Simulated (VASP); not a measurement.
## GaN: single point with LDA

The system is GaN.

```xyz
2
Lattice="0.0000 2.2535 2.2535 2.2535 0.0000 2.2535 2.2535 2.2535 0.0000" Properties=species:S:1:pos:R:3 pbc="T T T"
Ga    0.0000    0.0000    0.0000
N     1.1268    1.1268    1.1268
```

```yaml
Program: VASP 6.6.1
Task: single point
Functional: LDA
Potentials_or_basis: VASP PAW LDA potentials, release 64 (Ga_d, N)
Cutoff: 600 eV
k_mesh: 8 × 8 × 8
Occupations: gaussian, width 0.1 eV
Spin: no spin polarisation
```

```yaml
Pressure: -5.6 GPa
Band_gap_on_the_k_mesh: 1.75 eV
```

Levels at points of the mesh, in eV from the valence-band top:
| k point | band 7 | band 8 | band 9 | band 10 | band 11 | band 12 |
| --- | --- | --- | --- | --- | --- | --- |
| (0.00, 0.00, 0.00) | 0.00 | 0.00 | 0.00 | 1.75 | 10.11 | 10.11 |
| (0.50, 0.00, 0.00) | -7.12 | -0.98 | -0.98 | 4.54 | 8.60 | 10.20 |
| (0.50, 0.50, 0.00) | -6.20 | -2.73 | -2.73 | 3.25 | 6.48 | 11.50 |

Wall time 11 s on 1 thread of Intel Xeon 8481C, with other jobs on the host, peak memory 0.15 GiB.

Caveat: the cell stands under tension.
